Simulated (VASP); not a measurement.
Set up this calculation in VASP 6.6.1, as the native input.

| Quantity | Value |
| --- | --- |
| Task | single point |
| Functional | LDA |
| Potentials or basis | VASP PAW LDA potentials, release 64 (Na_pv) |
| Cutoff | 520 eV |
| k mesh | 12 × 12 × 10 |
| Occupations | gaussian, width 0.15 eV |
| Spin | no spin polarisation |
| Dipole correction | no |
| Further INCAR settings | ALGO = Fast; EDIFF = 1e-06; NBANDS = 14 |

The structure of Na lies in POSCAR:

```
Na
1.0
    0.0000000000     -3.6205084948      0.0000000000
   -3.6205084948      0.0000000000      0.0000000000
    0.0000000000      0.0000000000     -5.0841636952
Na
2
Direct
    0.5000000000      0.6091835582      0.5000000000
    0.0000000000     -0.1091835582      0.0000000000
```

This cell differs from its parent crystal: atoms displaced along a vibrational mode.

These files were run (other wordings do the same):

INCAR

```
  PREC = Accurate
  ENCUT = 520
  EDIFF = 1E-6
  ISMEAR = 0
  SIGMA = 0.15
  LREAL = False
  LASPH = True
  NELM = 80
  ALGO = Fast
  ISIF = 2
  LWAVE = False
  LCHARG = True
  GGA = CA
  LELF = True
  LVHAR = True
  NBANDS = 14
```

KPOINTS

```
Automatic mesh
0
Gamma
  12 12 10
```

Potentials or basis: VASP PAW LDA potentials, release 64 (Na_pv).

Run with:

```console
$ cat potpaw_LDA.64/Na_pv/POTCAR > POTCAR
$ mpirun -np 1 vasp_std > vasp.out
```

Results of the run:

| Property | Result |
| --- | --- |
| Pressure | 0.4 GPa |
| Largest force | 0.247 eV/Å |
| Band gap on the k mesh | zero (bands 7 and 8 overlap by 5.01 eV) |

Caveat: the cell differs from its parent crystal (atoms displaced along a vibrational mode).

Wall time 83 s on 1 thread of Intel(R) Xeon(R) 6975P-C (Granite Rapids), with other jobs on the host, peak memory 0.3 GiB.
